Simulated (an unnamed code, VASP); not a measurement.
# One calculation of InSe2, two programs

Contents of INCAR:

```
  ALGO = Normal
  EDIFF = 1E-6
  ENCUT = 500
  GGA = PE
  GGA_COMPAT = F
  ISIF = 2
  ISMEAR = 0
  LASPH = T
  LCHARG = F
  LREAL = F
  LWAVE = F
  NBANDS = 34
  NELM = 120
  PREC = Accurate
  SIGMA = 0.15
```

Contents of KPOINTS:

```
k-points
0
Gamma
  12 12 6
```

File POSCAR:

```
InSe2
1.0
    3.7577324197      0.0000000000      0.0000000000
    0.0000000000      3.7577324197      0.0000000000
    0.0000000000      0.0000000000      8.7472495265
In Se
2 4
Direct
    0.0000000000      0.5000000000      0.7035891433
    0.5000000000      0.0000000000      0.2964108567
    0.0000000000      0.5000000000      0.3657763741
    0.5000000000      0.0000000000      0.6342236259
    0.0000000000      0.0000000000      0.0000000000
    0.5000000000      0.5000000000      0.0000000000
```

Input for the unnamed code:

```yaml
crystal:
  lattice:
    - [3.7577324197, 0.0, 0.0]
    - [0.0, 3.7577324197, 0.0]
    - [0.0, 0.0, 8.7472495265]
  atoms:
    - { symbol: In, position: [0.0, 0.5, 0.7035891433] }
    - { symbol: In, position: [0.5, 0.0, 0.2964108567] }
    - { symbol: Se, position: [0.0, 0.5, 0.3657763741] }
    - { symbol: Se, position: [0.5, 0.0, 0.6342236259] }
    - { symbol: Se, position: [0.0, 0.0, 0.0] }
    - { symbol: Se, position: [0.5, 0.5, 0.0] }
basis:
  ecutwfc: 420
kpoints:
  mp_grid: { grid: [12, 12, 6] }
hamiltonian:
  xc: pbe
  pseudopotentials: { kind: paw, paw: { folder: soft_1 } }
scf:
  occupations: { method: gaussian, width: 0.15 }
output:
  forces: true
  stress: true
  eigenvalues: true
```

Alike in both runs: task single point; functional PBE; k mesh 12 × 12 × 6; occupations gaussian, width 0.15 eV; no spin polarisation.

|  | VASP | unnamed code |
| --- | --- | --- |
| version | VASP 6.6.1 | unnamed code |
| potentials or method | VASP PAW PBE potentials, release 64 (In_d, Se) | scalar-relativistic, plane waves, PAW |
| plane-wave cutoff (eV) | 500 | 420 |
| valence electrons in the cell | 50 | 90 |

The unnamed code gave:

- gap on the k mesh at the Fermi level (eV): none
- pressure (GPa): 11.7
- traceless stress, the component that is largest in VASP (GPa): -0.77
- rms of the force components (eV/Å): 0.049

Problem. Estimate VASP's values.

Solution. gap on the k mesh at the Fermi level (eV): none; pressure (GPa): 11.8; traceless stress, the component that is largest in VASP (GPa): -0.81; rms of the force components (eV/Å): 0.050.

Atom by atom the forces differ by 0.001 eV/Å (rms over components). A gap of «none» marks a metal or a gap that the smearing closes. The functional is the same, so the differences come from potentials, cutoffs and numerics. VASP's potentials hold 50 valence electrons a cell and the unnamed code's 90, so a difference there can come from the potentials and not from the codes.

Run times:

- unnamed code: 6.6 s of wall time on 4 threads of an Intel Xeon 6975P-C (Granite Rapids), started by `dft run input.yaml --threads 4 --pin off --max-ram 8192MiB --backend cpu --events-out ev --progress --plain --runs-dir out`.

Each time is that of a single run on a host shared with other jobs, which can slow it. A time includes anything else that the run computed. The unnamed code was a development build. These times show the scale of the cost.
